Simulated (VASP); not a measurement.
# SiGe3Ru2: single point with PBE

SiGe3Ru2:

```
Si Ge Ru
1.0
     3.62934    0.00000    0.00000
     0.00000    3.62934    0.00000
     0.00000    0.00000    8.97691
Si Ge Ru
1 3 2
Cartesian
  0.0000 0.0000 0.0000
  1.8147 1.8147 6.3367
  1.8147 1.8147 2.6402
  1.8147 1.8147 0.0000
  0.0000 1.8147 4.4885
  1.8147 0.0000 4.4885
```

```yaml
Program: VASP 6.6.1
Task: single point
Functional: PBE
Potentials_or_basis: VASP PAW PBE potentials, release 64 (Si, Ge_d, Ru_pv)
Cutoff: 410 eV
k_mesh: 10 × 10 × 4
Occupations: gaussian, width 0.1 eV
Spin: no spin polarisation
Dipole_correction: no
k_mesh_for_the_DOS: 15 × 15 × 6
Occupations_for_the_DOS: tetrahedron
Further_INCAR_settings: ALGO = Normal; EDIFF = 1e-06; NBANDS = 46
```

```json
{
 "Valence electrons inside the program's atomic spheres": "Si 1.56; Ge 12.28, 12.33 (each value once); Ru 12.72"
}
```

Levels at points of the mesh, in eV from the Fermi level:
```csv
k point,band 34,band 35,band 36,band 37,band 38,band 39,band 40,band 41
"(0.00, 0.00, 0.00)",-0.59,0.05,0.05,0.06,1.48,1.95,1.95,2.29
"(0.00, 0.00, 0.50)",-0.58,0.06,0.06,1.08,1.48,1.58,1.58,1.58
```

It took 9.7 min on 1 thread of Oxide Virtual Turin-like Processor, with other jobs on the host, peak memory 0.48 GiB.
